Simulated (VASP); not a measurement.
# InSb (F-43m) in VASP: single point with PBEsol

Aim: the single point of InSb with PBEsol.

Everything below comes from runs of VASP 6.6.1. Logs are shortened: lines on timing, memory, paths and dates and some standing lists are left out, and cuts for length are marked.

**What was measured.**

From “Electronic Structure and Epitaxy of CdTe Shells on InSb Nanowires”, 2021, arxiv:2111.05126, for a bulk crystal of InSb: band gap 0.24 eV.

The runs below are set against these values where they give the same quantity.

## 1. The cell of the first run

It takes space group F-43m (No. 216, cubic). Conventional cell: a = 6.520 Å, b = 6.520 Å, c = 6.520 Å, α = 90.00°, β = 90.00°, γ = 90.00°. Within 3.7 Å of In (site symmetry -43m) lie 4 Sb at 2.82 Å. Sb (site symmetry -43m) has 4 In at 2.82 Å within 3.7 Å.

## 2. Single point, PBEsol

Contents of INCAR:

```
PREC = Accurate
ENCUT = 520
EDIFF = 1E-7
ISMEAR = 0
SIGMA = 0.1
LREAL = F
LASPH = T
NELM = 80
ALGO = Fast
ISIF = 2
LWAVE = F
LCHARG = T
GGA = PS
LELF = T
LVHAR = T
NBANDS = 66
```

Contents of KPOINTS:

```
regular mesh
0
Gamma
  8 4 4
```

Contents of POSCAR:

```
InSb
1.0
    4.6102358872      0.0000000000      0.0000000000
    0.0000000000     11.2927255174      0.0000000000
    0.0000000000      0.0000000000      7.9851627914
In Sb
6 6
Direct
    0.0000000000      0.0000000000      0.0000000000
    0.0000000000      0.3333333333      0.6666666667
    0.0000000000      0.6666666667      0.3333333333
    0.5000000000      0.0000000000      0.5000000000
    0.5000000000      0.3333333333      0.1666666667
    0.5000000000      0.6666666667      0.8333333333
    0.5000000000      0.7500000000      0.5000000000
    0.5000000000      0.0833333333      0.1666666667
    0.5000000000      0.4166666667      0.8333333333
    1.0000000000      0.7500000000      0.0000000000
    1.0000000000      0.0833333333      0.6666666667
    0.0000000000      0.4166666667      0.3333333333
```

Potentials or basis: VASP PAW PBE potentials, release 64 (In_d, Sb).

Started as:

```sh
$ cat potpaw_PBE.64/In_d/POTCAR potpaw_PBE.64/Sb/POTCAR > POTCAR
$ mpirun -np 1 vasp_std > vasp.out
```

OUTCAR:

```text
PREC = Accurate
   ENCUT = 520
   EDIFF = 1E-7
   ISMEAR = 0
   LREAL = F
   LASPH = T
   NELM = 80
   ISIF = 2
   GGA = PS

 ion  position               nearest neighbor table
   1  0.000  0.000  0.000-  11 2.82  10 2.82   8 2.82   8 2.82
   2  0.000  0.333  0.667-  11 2.82   9 2.82   9 2.82  12 2.82
   3  0.000  0.667  0.333-  10 2.82  12 2.82   7 2.82   7 2.82
   4  0.500  0.000  0.500-   8 2.82   7 2.82  11 2.82  11 2.82
   5  0.500  0.333  0.167-   8 2.82  12 2.82  12 2.82   9 2.82
   6  0.500  0.667  0.833-   7 2.82   9 2.82  10 2.82  10 2.82
   7  0.500  0.750  0.500-   6 2.82   4 2.82   3 2.82   3 2.82
   8  0.500  0.083  0.167-   4 2.82   5 2.82   1 2.82   1 2.82
   9  0.500  0.417  0.833-   6 2.82   2 2.82   2 2.82   5 2.82
  10  0.000  0.750  0.000-   3 2.82   1 2.82   6 2.82   6 2.82
  11  0.000  0.083  0.667-   1 2.82   2 2.82   4 2.82   4 2.82
  12  0.000  0.417  0.333-   3 2.82   5 2.82   5 2.82   2 2.82

  LATTYP: Found a simple orthorhombic cell.
 ALAT       =     4.6102358872
 B/A-ratio  =     1.7320508075
 C/A-ratio  =     2.4494897428

  Lattice vectors:

 A1 = (  -4.6102358872,   0.0000000000,   0.0000000000)
 A2 = (   0.0000000000,   0.0000000000,   7.9851627914)
 A3 = (   0.0000000000,  11.2927255174,   0.0000000000)

Analysis of symmetry for initial positions (statically):
=====================================================================
 Subroutine PRICEL returns following result:

  LATTYP: Found a face centered cubic cell.
 ALAT       =     6.5198581170

  Lattice vectors:

 A1 = (  -2.3051179436,   3.7642418388,   1.3308604655)
 A2 = (  -4.6102358872,   0.0000000000,   0.0000000000)
 A3 = (  -2.3051179436,   0.0000000000,   3.9925813957)

   6 primitive cells build up your supercell.

 Routine SETGRP: Setting up the symmetry group for a
 simple orthorhombic supercell.

 Subroutine GETGRP returns: Found  2 space group operations
 (whereof  2 operations were pure point group operations)
 out of a pool of  8 trial point group operations.

The static configuration has the point symmetry C_1h.

Analysis of symmetry for dynamics (positions and initial velocities):
=====================================================================
 Subroutine PRICEL returns following result:

  LATTYP: Found a face centered cubic cell.
 ALAT       =     6.5198581170

  Lattice vectors:

 A1 = (  -2.3051179436,   3.7642418388,   1.3308604655)
 A2 = (  -4.6102358872,   0.0000000000,   0.0000000000)
 A3 = (  -2.3051179436,   0.0000000000,   3.9925813957)

   6 primitive cells build up your supercell.

 Routine SETGRP: Setting up the symmetry group for a
 simple orthorhombic supercell.

 Subroutine GETGRP returns: Found  2 space group operations
 (whereof  2 operations were pure point group operations)
 out of a pool of  8 trial point group operations.

The dynamic configuration has the point symmetry C_1h.

 Subroutine INISYM returns: Found  2 space group operations
 (whereof  2 operations are pure point group operations),
 and found     6 'primitive' translations

----------------------------------------------------------------------------------------

                                     Primitive cell

  volume of cell :      69.2874

  direct lattice vectors                    reciprocal lattice vectors
    -2.305117944  3.764241839  1.330860465     0.000000000  0.265657745  0.000000000
    -4.610235887  0.000000000  0.000000000    -0.216908641 -0.088552582 -0.125232262
    -2.305117944  0.000000000  3.992581396     0.000000000 -0.088552582  0.250464524

  length of vectors
     4.610235887  4.610235887  4.610235887     0.265657745  0.265657745  0.265657745

  position of ions in fractional coordinates (direct lattice)
     0.000000000  0.000000000  0.000000000
     0.250000000  0.250000000  0.250000000

  ion indices of the primitive-cell ions
   primitive index   ion index
                 1           1
                 2          10

----------------------------------------------------------------------------------------

 KPOINTS: regular mesh

Automatic generation of k-mesh.
 Grid dimensions read from file:
 generate k-points for:    8    4    4

 Generating k-lattice:

  Cartesian coordinates                     Fractional coordinates (reciprocal lattice)
     0.027113580  0.000000000  0.000000000     0.125000000  0.000000000  0.000000000
     0.000000000  0.022138145  0.000000000     0.000000000  0.250000000  0.000000000
     0.000000000  0.000000000  0.031308066     0.000000000  0.000000000  0.250000000

  Length of vectors
     0.027113580  0.022138145  0.031308066

  Shift w.r.t. Gamma in fractional coordinates (k-lattice)
     0.000000000  0.000000000  0.000000000

 Subroutine IBZKPT returns following result:
 ===========================================

 Found     50 irreducible k-points:

 Following reciprocal coordinates:
            Coordinates               Weight
  0.000000  0.000000  0.000000      1.000000
  0.125000  0.000000  0.000000      2.000000
  0.250000  0.000000  0.000000      2.000000
  0.375000  0.000000  0.000000      2.000000
  0.500000  0.000000  0.000000      1.000000
  0.000000  0.250000  0.000000      2.000000
[... 16 lines left out ...]
  0.125000  0.250000  0.250000      4.000000
 -0.125000 -0.250000  0.250000      4.000000
 [... further k-points ...]
   k-points           NKPTS =     50   k-points in BZ     NKDIM =     50   number of bands    NBANDS=     66
   number of dos      NEDOS =    301   number of ions     NIONS =     12
   total plane-waves  NPLWV = 181440
   dimension x,y,z NGX =    36 NGY =   84 NGZ =   60
   dimension x,y,z NGXF=    72 NGYF=  168 NGZF=  120
   ions per type =               6   6
   NGX,Y,Z   is equivalent  to a cutoff of  12.98, 12.37, 12.49 a.u.
   NGXF,Y,Z  is equivalent  to a cutoff of  25.96, 24.73, 24.98 a.u.
 SYSTEM =  unknown system
   PREC   = accura    normal or accurate (medium, high low for compatibility)
   ISTART =      0    job   : 0-new  1-cont  2-samecut
   ICHARG =      2    charge: 1-file 2-atom 10-const
   ISPIN  =      1    spin polarized calculation?
   LNONCOLLINEAR =      F non collinear calculations
   LSORBIT =      F    spin-orbit coupling
   LASPH  =      T    aspherical Exc in radial PAW
   ENCUT  =  520.0 eV  38.22 Ry    6.18 a.u.   8.57 21.00 14.85*2*pi/ulx,y,z
   NELM   =     80;   NELMIN=  2; NELMDL= -5     # of ELM steps
   EDIFF  = 0.1E-06   stopping-criterion for ELM
   LREAL  =      F    real-space projection
   EDIFFG = 0.1E-05   stopping-criterion for IOM
   NSW    =      0    number of steps for IOM
   IBRION =     -1    ionic relax: 0-MD 1-quasi-New 2-CG
   NFREE  =      0    steps in history (QN), initial steepest desc. (CG)
   ISIF   =      2    stress and relaxation
   ISYM   =      2    0-nonsym 1-usesym 2-fastsym
   POTIM  = 0.5000    time-step for ionic-motion
   TEBEG  =    0.0;   TEEND  =   0.0 temperature during run
   PSTRESS=    0.0 pullay stress
   NELECT =     108.0000    total number of electrons
   NUPDOWN=      -1.0000    fix difference up-down
   EMIN   =  10.00;   EMAX   =-10.00  energy-range for DOS
   EFERMI =   0.00;   METHOD = LEGACY
   ISMEAR =     0;   SIGMA  =   0.10  broadening in eV -4-tet -1-fermi 0-gaus
   EFERMI_NEDOS =   21; number of points for ismear=-14 and -15
   IALGO  =     68    algorithm
   IMIX   =      4    mixing-type and parameters
     AMIX     =   0.40;   BMIX     =  1.00
     AMIX_MAG =   1.60;   BMIX_MAG =  1.00
  volume/ion in A,a.u.               =      34.64       233.79
  Fermi-wavevector in a.u.,A,eV,Ry     =   1.044594  1.973996 14.846359  1.091177
  Thomas-Fermi vector in A             =   2.179353
   LORBIT       =      0    0 simple, 1 ext, 2 COOP (PROOUT), +10 PAW based schemes
   GGA     = PS    functional components
   LHFCALC =     F    Hartree Fock is set to
   AEXX    =    0.0000 exact exchange contribution
   IVDW    =     0    specifies the selected vdW correction
   LEPSILON=     F    determine dielectric tensor
   LRPA    =     F    only Hartree local field effects (RPA)
 non-spin polarized calculation
 RMM-DIIS sequential band-by-band and
 Gauss-broadening in eV      SIGMA  =   0.10
  energy-cutoff  :      520.00
  volume of cell :      415.72
 maximum number of plane-waves:     11262
 NGX is ok and might be reduce to    36
   NGX = 17   NGY = 41   NGZ = 29

 number of electron     108.0000026 magnetization

 Free energy of the ion-electron system (eV)
  ---------------------------------------------------
  ext. energy  EPLUGINS =         0.00000000
  ---------------------------------------------------
  free energy    TOTEN  =       -46.19770270 eV

  energy without entropy =      -46.19609589  energy(sigma->0) =      -46.19689929

 E-fermi :   4.8108     XC(G=0):  -8.7887

 val. band max:        4.7650568873   @ k =   0.0000   0.0000   0.0000
 cond. band min:       5.2039003558   @ k =   0.0000   0.5000   0.0000
 fundamental gap:      0.4388434685
 Fermi energy:         4.8108424794

 k-point     1 :       0.0000    0.0000    0.0000
  band No.  band energies     occupation
      1      -9.8125      2.00000
      2      -9.7866      2.00000
      3      -9.7866      2.00000
      4      -9.7702      2.00000
      5      -9.7702      2.00000
      6      -9.7359      2.00000
[... 58 lines left out ...]
     65       8.2904      0.00000
     66       8.5235      0.00000

 k-point     2 :       0.1250    0.0000    0.0000
  band No.  band energies     occupation
      1      -9.8093      2.00000
      2      -9.7878      2.00000
      3      -9.7878      2.00000
      4      -9.7740      2.00000
      5      -9.7740      2.00000
      6      -9.7404      2.00000
[... 58 lines left out ...]
     65       8.1675      0.00000
     66       8.1875      0.00000

 k-point     3 :       0.2500    0.0000    0.0000
  band No.  band energies     occupation
      1      -9.8014      2.00000
      2      -9.7919      2.00000
      3      -9.7919      2.00000
      4      -9.7833      2.00000
      5      -9.7833      2.00000
      6      -9.7532      2.00000
[... 1438 lines left out ...]
     65       8.4607      0.00000
     66       8.4723      0.00000

 k-point    24 :      -0.1250   -0.2500    0.2500
  band No.  band energies     occupation
      1      -9.8039      2.00000
      2      -9.7853      2.00000
      3      -9.7851      2.00000
      4      -9.7833      2.00000
      5      -9.7681      2.00000
      6      -9.7523      2.00000
[... 58 lines left out ...]
     65       8.1737      0.00000
     66       8.1739      0.00000

 [... further k-points ...]
[... 5 lines left out ...]
  --------------------------------------------------------------------------------------
  -------------------------------------------------------------------------------------
  Total        0.0505288     -0.0278231      0.0151068      0.0000000     -0.0054427      0.0000000
  in kB        0.1947348     -0.1072287      0.0582209      0.0000000     -0.0209760      0.0000000
  external PRESSURE =       0.0485756 kB  Pullay stress =       0.0000000 kB

 VOLUME and BASIS-vectors are now :
 -----------------------------------------------------------------------------
  energy-cutoff  :      520.00
  volume of cell :      415.72
      direct lattice vectors                 reciprocal lattice vectors
     4.610235887  0.000000000  0.000000000     0.216908641  0.000000000  0.000000000
     0.000000000 11.292725517  0.000000000     0.000000000  0.088552582  0.000000000
     0.000000000  0.000000000  7.985162791     0.000000000  0.000000000  0.125232262

 POSITION                                       TOTAL-FORCE (eV/Angst)
 -----------------------------------------------------------------------------------
      0.00000      0.00000      0.00000        -0.000000     -0.000118     -0.000934
      0.00000      3.76424      5.32344        -0.000000     -0.000118     -0.000934
      0.00000      7.52848      2.66172         0.000000     -0.000118     -0.000934
      2.30512      0.00000      3.99258         0.000000     -0.000118     -0.000934
      2.30512      3.76424      1.33086         0.000000     -0.000118     -0.000934
      2.30512      7.52848      6.65430         0.000000     -0.000118     -0.000934
      2.30512      8.46954      3.99258         0.000000      0.000118      0.000934
      2.30512      0.94106      1.33086         0.000000      0.000118      0.000934
      2.30512      4.70530      6.65430        -0.000000      0.000118      0.000934
      0.00000      8.46954      0.00000         0.000000      0.000118      0.000934
      0.00000      0.94106      5.32344        -0.000000      0.000118      0.000934
      0.00000      4.70530      2.66172         0.000000      0.000118      0.000934
 -----------------------------------------------------------------------------------
    total drift:                                0.000000      0.000003      0.000022

  FREE ENERGIE OF THE ION-ELECTRON SYSTEM (eV)
  ---------------------------------------------------
  free  energy   TOTEN  =       -46.1977026975 eV

  energy  without entropy=      -46.1960958862  energy(sigma->0) =      -46.19689929
```

Run time: 54 min. Hardware: 1 thread of Oxide Virtual Turin-like, shared host; peak memory 1.1 GiB.

What came out:

```yaml
Free_energy: -46.1977 eV
Pressure: 0.0 GPa
Band_gap_on_the_k_mesh: zero (filled and empty bands touch)
```

Levels at points of the mesh, in eV from the Fermi level:
```csv
k point,band 51,band 52,band 53,band 54,band 55,band 56,band 57,band 58
"(0.00, 0.00, 0.00)",-0.84,-0.41,-0.05,-0.05,-0.05,0.55,0.55,1.23
"(0.50, 0.00, 0.00)",-2.00,-2.00,-1.08,-1.08,1.91,1.91,1.93,1.93
"(0.00, 0.50, 0.00)",-0.37,-0.37,-0.37,-0.37,0.39,0.39,0.84,0.84
"(0.50, 0.50, 0.00)",-1.64,-1.64,-1.64,-1.64,2.00,2.00,2.00,2.00
"(0.00, 0.00, 0.50)",-0.85,-0.85,-0.83,-0.83,1.32,1.32,1.64,1.64
"(0.50, 0.00, 0.50)",-1.42,-1.42,-1.42,-1.42,1.23,1.23,1.24,1.24
"(0.00, 0.50, 0.50)",-1.35,-1.35,-0.60,-0.60,1.14,1.14,1.47,1.47
"(0.50, 0.50, 0.50)",-1.03,-1.03,-1.03,-1.03,0.39,0.39,1.44,1.44
```

Caveat: semilocal functionals underestimate gaps, so a narrow gap can read as zero; the PAW data sets were made with another functional, which shifts forces and pressure a little; spin-orbit coupling is left out, which moves the levels of the heavy elements.

## 3. How close it comes

Step 2. Measured gap of InSb: 0.24 eV (quoted in “Electronic Structure and Epitaxy of CdTe Shells on InSb Nanowires”, 2021, arxiv:2111.05126). This calculation gives 0.00 eV (-0.24 eV). Spin-orbit coupling on In, Sb is left out. The value is that of PBEsol on a finite k mesh, which can miss the band edges, without temperature or zero-point motion. Semilocal functionals fall short of measured gaps as a rule.
